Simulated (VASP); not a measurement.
# LaPdC3 (Pm-3m) in VASP: single point with LDA

Aim: the single point of LaPdC3 with LDA.

All numbers are computed with VASP 6.6.1; they aren't measurements. Logs are shortened: lines on timing, memory, paths and dates and some standing lists are left out, and cuts for length are marked.

### 1 The cell of the first run

It takes space group Pm-3m (No. 221, cubic). Conventional cell: a = 3.947 Å, b = 3.947 Å, c = 3.947 Å, α = 90.00°, β = 90.00°, γ = 90.00°. Within 2.6 Å of C (site symmetry 4/mmm) lie 2 Pd at 1.97 Å. La (site symmetry m-3m) has 12 C at 2.79 Å and 8 Pd at 3.42 Å within 3.7 Å. Within 2.6 Å of Pd (site symmetry m-3m) lie 6 C at 1.97 Å.

### 2 Single point, LDA

Input file POSCAR:

```
LaPdC3
1.0
    3.9474299800      0.0000000000      0.0000000000
    0.0000000000      3.9474299800      0.0000000000
    0.0000000000      0.0000000000      3.9474299800
C La Pd
3 1 1
Direct
    0.5000000000      0.5000000000      0.0000000000
    0.0000000000      0.5000000000      0.5000000000
    0.5000000000      0.0000000000      0.5000000000
    0.0000000000      0.0000000000      0.0000000000
    0.5000000000      0.5000000000      0.5000000000
```

Input file INCAR.step1:

```
SYSTEM = LaPdC3
PREC = Accurate
ENCUT = 520
EDIFF = 1E-6
ISMEAR = -1
SIGMA = 0.1
LREAL = .False.
LASPH = .True.
NELM = 200
ALGO = Normal
ISIF = 2
LWAVE = .False.
LCHARG = .True.
LMAXMIX = 6
GGA = CA
NBANDS = 24
GGA_COMPAT = .False.
NEDOS = 2001
LORBIT = 11
```

Input file KPOINTS.step1:

```
Automatic mesh
0
Gamma
  9 9 9
  0 0 0
```

Input file INCAR.step2:

```
SYSTEM = LaPdC3
PREC = Accurate
ENCUT = 520
EDIFF = 1E-6
ISMEAR = -5
SIGMA = 0.1
LREAL = .False.
LASPH = .True.
NELM = 200
ALGO = Normal
ISIF = 2
LWAVE = .False.
LCHARG = .False.
LMAXMIX = 6
GGA = CA
LORBIT = 10
NBANDS = 24
NEDOS = 1001
ICHARG = 11
GGA_COMPAT = .False.
```

Input file KPOINTS.step2:

```
Automatic mesh
0
Gamma
  14 14 14
  0 0 0
```

Potentials or basis: VASP PAW LDA potentials, release 64 (C, La, Pd).

Run with:

```
$ cat potpaw_LDA.64/C/POTCAR potpaw_LDA.64/La/POTCAR potpaw_LDA.64/Pd/POTCAR > POTCAR
$ cp INCAR.step1 INCAR
$ cp KPOINTS.step1 KPOINTS
$ mpirun -np 1 vasp_std > vasp.out
$ cp INCAR.step2 INCAR
$ cp KPOINTS.step2 KPOINTS
$ mpirun -np 1 vasp_std > vasp.out
```

OUTCAR:

```text
SYSTEM = LaPdC3
   PREC = Accurate
   ENCUT = 520
   EDIFF = 1E-6
   ISMEAR = -5
   LREAL = .False.
   LASPH = .True.
   NELM = 200
   ISIF = 2
   GGA = CA
   LORBIT = 10
   ICHARG = 11

 ion  position               nearest neighbor table
   1  0.500  0.500  0.000-   5 1.97   5 1.97   4 2.79   4 2.79   4 2.79   4 2.79
   2  0.000  0.500  0.500-   5 1.97   5 1.97   4 2.79   4 2.79   4 2.79   4 2.79
   3  0.500  0.000  0.500-   5 1.97   5 1.97   4 2.79   4 2.79   4 2.79   4 2.79
   4  0.000  0.000  0.000-   1 2.79   2 2.79   3 2.79   2 2.79   3 2.79   1 2.79   2 2.79   2 2.79
                             1 2.79   3 2.79   3 2.79   1 2.79   5 3.42   5 3.42   5 3.42   5 3.42
   5  0.500  0.500  0.500-   1 1.97   2 1.97   3 1.97   1 1.97   3 1.97   2 1.97   4 3.42   4 3.42
                             4 3.42   4 3.42   4 3.42   4 3.42   4 3.42   4 3.42

  LATTYP: Found a simple cubic cell.
 ALAT       =     3.9474299800

  Lattice vectors:

 A1 = (   3.9474299800,   0.0000000000,   0.0000000000)
 A2 = (   0.0000000000,   3.9474299800,   0.0000000000)
 A3 = (   0.0000000000,   0.0000000000,   3.9474299800)

Analysis of symmetry for initial positions (statically):
=====================================================================
 Subroutine PRICEL returns:
 Original cell was already a primitive cell.

 Routine SETGRP: Setting up the symmetry group for a
 simple cubic supercell.

 Subroutine GETGRP returns: Found 48 space group operations
 (whereof 48 operations were pure point group operations)
 out of a pool of 48 trial point group operations.

The static configuration has the point symmetry O_h .

Analysis of symmetry for dynamics (positions and initial velocities):
=====================================================================
 Subroutine PRICEL returns:
 Original cell was already a primitive cell.

 Routine SETGRP: Setting up the symmetry group for a
 simple cubic supercell.

 Subroutine GETGRP returns: Found 48 space group operations
 (whereof 48 operations were pure point group operations)
 out of a pool of 48 trial point group operations.

The dynamic configuration has the point symmetry O_h .

 Subroutine INISYM returns: Found 48 space group operations
 (whereof 48 operations are pure point group operations),
 and found     1 'primitive' translations

----------------------------------------------------------------------------------------

                                     Primitive cell

  volume of cell :      61.5097

  direct lattice vectors                    reciprocal lattice vectors
     3.947429980  0.000000000  0.000000000     0.253329383  0.000000000  0.000000000
     0.000000000  3.947429980  0.000000000     0.000000000  0.253329383  0.000000000
     0.000000000  0.000000000  3.947429980     0.000000000  0.000000000  0.253329383

  length of vectors
     3.947429980  3.947429980  3.947429980     0.253329383  0.253329383  0.253329383

  position of ions in fractional coordinates (direct lattice)
     0.500000000  0.500000000  0.000000000
     0.000000000  0.500000000  0.500000000
     0.500000000  0.000000000  0.500000000
     0.000000000  0.000000000  0.000000000
     0.500000000  0.500000000  0.500000000

  ion indices of the primitive-cell ions
   primitive index   ion index
                 1           1
                 2           2
                 3           3
                 4           4
                 5           5

----------------------------------------------------------------------------------------

 KPOINTS: Automatic mesh

Automatic generation of k-mesh.
 Grid dimensions read from file:
 generate k-points for:   14   14   14

 Generating k-lattice:

  Cartesian coordinates                     Fractional coordinates (reciprocal lattice)
     0.018094956  0.000000000  0.000000000     0.071428571  0.000000000  0.000000000
     0.000000000  0.018094956  0.000000000     0.000000000  0.071428571  0.000000000
     0.000000000  0.000000000  0.018094956     0.000000000  0.000000000  0.071428571

  Length of vectors
     0.018094956  0.018094956  0.018094956

  Shift w.r.t. Gamma in fractional coordinates (k-lattice)
     0.000000000  0.000000000  0.000000000

 TETIRR: Found   1360 inequivalent tetrahedra from    16464

 Subroutine IBZKPT returns following result:
 ===========================================

 Found    120 irreducible k-points:

 Following reciprocal coordinates:
            Coordinates               Weight
  0.000000  0.000000  0.000000      1.000000
  0.071429  0.000000  0.000000      6.000000
  0.142857  0.000000  0.000000      6.000000
  0.214286  0.000000  0.000000      6.000000
  0.285714  0.000000  0.000000      6.000000
  0.357143  0.000000  0.000000      6.000000
[... 16 lines left out ...]
  0.285714  0.214286  0.000000     24.000000
  0.357143  0.214286  0.000000     24.000000
 [... further k-points ...]
   k-points           NKPTS =    120   k-points in BZ     NKDIM =    120   number of bands    NBANDS=     24
   number of dos      NEDOS =   1001   number of ions     NIONS =      5
   total plane-waves  NPLWV =  27000
   dimension x,y,z NGX =    30 NGY =   30 NGZ =   30
   dimension x,y,z NGXF=    60 NGYF=   60 NGZF=   60
   ions per type =               3   1   1
   NGX,Y,Z   is equivalent  to a cutoff of  12.63, 12.63, 12.63 a.u.
   NGXF,Y,Z  is equivalent  to a cutoff of  25.27, 25.27, 25.27 a.u.
 SYSTEM =  LaPdC3
   PREC   = accura    normal or accurate (medium, high low for compatibility)
   ISTART =      0    job   : 0-new  1-cont  2-samecut
   ICHARG =     11    charge: 1-file 2-atom 10-const
   ISPIN  =      1    spin polarized calculation?
   LNONCOLLINEAR =      F non collinear calculations
   LSORBIT =      F    spin-orbit coupling
   LASPH  =      T    aspherical Exc in radial PAW
   ENCUT  =  520.0 eV  38.22 Ry    6.18 a.u.   7.34  7.34  7.34*2*pi/ulx,y,z
   NELM   =    200;   NELMIN=  2; NELMDL=  0     # of ELM steps
   EDIFF  = 0.1E-05   stopping-criterion for ELM
   LREAL  =      F    real-space projection
   EDIFFG = 0.1E-04   stopping-criterion for IOM
   NSW    =      0    number of steps for IOM
   IBRION =     -1    ionic relax: 0-MD 1-quasi-New 2-CG
   NFREE  =      0    steps in history (QN), initial steepest desc. (CG)
   ISIF   =      2    stress and relaxation
   ISYM   =      2    0-nonsym 1-usesym 2-fastsym
   POTIM  = 0.5000    time-step for ionic-motion
   TEBEG  =    0.0;   TEEND  =   0.0 temperature during run
   PSTRESS=    0.0 pullay stress
   NELECT =      33.0000    total number of electrons
   NUPDOWN=      -1.0000    fix difference up-down
   EMIN   =  10.00;   EMAX   =-10.00  energy-range for DOS
   EFERMI =   0.00;   METHOD = LEGACY
   ISMEAR =    -5;   SIGMA  =   0.10  broadening in eV -4-tet -1-fermi 0-gaus
   EFERMI_NEDOS =   21; number of points for ismear=-14 and -15
   IALGO  =     38    algorithm
   IMIX   =      4    mixing-type and parameters
     AMIX     =   0.40;   BMIX     =  1.00
     AMIX_MAG =   1.60;   BMIX_MAG =  1.00
  volume/ion in A,a.u.               =      12.30        83.02
  Fermi-wavevector in a.u.,A,eV,Ry     =   1.330245  2.513799 24.076222  1.769552
  Thomas-Fermi vector in A             =   2.459347
   LORBIT       =     10    0 simple, 1 ext, 2 COOP (PROOUT), +10 PAW based schemes
   GGA     = CA    functional components
   LHFCALC =     F    Hartree Fock is set to
   AEXX    =    0.0000 exact exchange contribution
   IVDW    =     0    specifies the selected vdW correction
   LEPSILON=     F    determine dielectric tensor
   LRPA    =     F    only Hartree local field effects (RPA)
 non-spin polarized calculation
 Fermi weights with tetrahedron method with Bloechl corrections
  energy-cutoff  :      520.00
  volume of cell :       61.51
 maximum number of plane-waves:      1691
 NGX is ok and might be reduce to    30

 number of electron      32.9999999 magnetization

 Free energy of the ion-electron system (eV)
  ---------------------------------------------------
  ext. energy  EPLUGINS =         0.00000000
  ---------------------------------------------------
  free energy    TOTEN  =       -34.57117686 eV

  energy without entropy =      -34.57117686  energy(sigma->0) =      -34.57117686

 E-fermi :   9.5598     XC(G=0): -12.3286

 val. band max:        9.6494975420   @ k =   0.2143   0.2143   0.2143
 cond. band min:       9.5376344417   @ k =   0.2857   0.0714   0.0000
 fundamental gap:     -0.1118631003
 Fermi energy:         9.5598306492

 k-point     1 :       0.0000    0.0000    0.0000
  band No.  band energies     occupation
      1     -21.4750      2.00000
      2      -5.2870      2.00000
      3      -5.2870      2.00000
      4      -5.2870      2.00000
      5      -3.2861      2.00000
      6      -1.4172      2.00000
[... 16 lines left out ...]
     23      13.1319      0.00000
     24      13.2796      0.00000

 k-point     2 :       0.0714    0.0000    0.0000
  band No.  band energies     occupation
      1     -21.4723      2.00000
      2      -5.3960      2.00000
      3      -5.2819      2.00000
      4      -5.2819      2.00000
      5      -3.1652      2.00000
      6      -1.4091      2.00000
[... 16 lines left out ...]
     23      13.2176      0.00000
     24      13.2803      0.00000
[... 565 lines left out ...]
     23      13.3221      0.00000
     24      13.4551      0.00000

 k-point    24 :       0.3571    0.2143    0.0000
  band No.  band energies     occupation
      1     -21.4104      2.00000
      2      -6.2984      2.00000
      3      -5.6408      2.00000
      4      -5.1514      2.00000
      5      -1.5107      2.00000
      6      -0.9687      2.00000
[... 16 lines left out ...]
     23      13.3341      0.00000
     24      13.4295      0.00000

 [... further k-points ...]

------------------------ aborting loop because EDIFF is reached ----------------------------------------

  FORCE on cell =-STRESS in cart. coord.  units (eV):
  Direction    XX          YY          ZZ          XY          YZ          ZX
  --------------------------------------------------------------------------------------
  -------------------------------------------------------------------------------------
  Total        4.1982134      4.1982134      4.1982134     -0.0000000      0.0000000     -0.0000000
  in kB      109.3532723    109.3532723    109.3532723     -0.0000000      0.0000000     -0.0000000
  external PRESSURE =     109.3532723 kB  Pullay stress =       0.0000000 kB

 VOLUME and BASIS-vectors are now :
 -----------------------------------------------------------------------------
  energy-cutoff  :      520.00
  volume of cell :       61.51
      direct lattice vectors                 reciprocal lattice vectors
     3.947429980  0.000000000  0.000000000     0.253329383  0.000000000  0.000000000
     0.000000000  3.947429980  0.000000000     0.000000000  0.253329383  0.000000000
     0.000000000  0.000000000  3.947429980     0.000000000  0.000000000  0.253329383

 POSITION                                       TOTAL-FORCE (eV/Angst)
 -----------------------------------------------------------------------------------
      1.97371      1.97371      0.00000         0.000000      0.000000      0.000000
      0.00000      1.97371      1.97371         0.000000      0.000000      0.000000
      1.97371      0.00000      1.97371         0.000000      0.000000      0.000000
      0.00000      0.00000      0.00000         0.000000      0.000000      0.000000
      1.97371      1.97371      1.97371         0.000000      0.000000      0.000000
 -----------------------------------------------------------------------------------
    total drift:                                0.000000      0.000000     -0.000000

  FREE ENERGIE OF THE ION-ELECTRON SYSTEM (eV)
  ---------------------------------------------------
  free  energy   TOTEN  =       -34.5711768605 eV

  energy  without entropy=      -34.5711768605  energy(sigma->0) =      -34.57117686

 total charge

# of ion       s       p       d       f       tot
--------------------------------------------------
    1        0.931   1.338   0.000   0.000   2.269
    2        0.931   1.338   0.000   0.000   2.269
    3        0.931   1.338   0.000   0.000   2.269
    4        2.040   5.636   0.732   0.276   8.683
    5        0.686   1.254   8.522   0.000  10.462
--------------------------------------------------
tot          5.520  10.903   9.255   0.276  25.953
```

It took 6 min on 1 thread of Intel Xeon (Emerald Rapids), shared host; peak memory 0.32 GiB.

What came out:

```
Valence electrons inside the program's atomic spheres : C 2.27; La 8.68; Pd 10.46
```

Caveat: spin-orbit coupling is left out, which moves the levels of the heavy elements; an odd number of electrons without spin polarisation forces a metal; a magnetic or distorted state may lie lower.
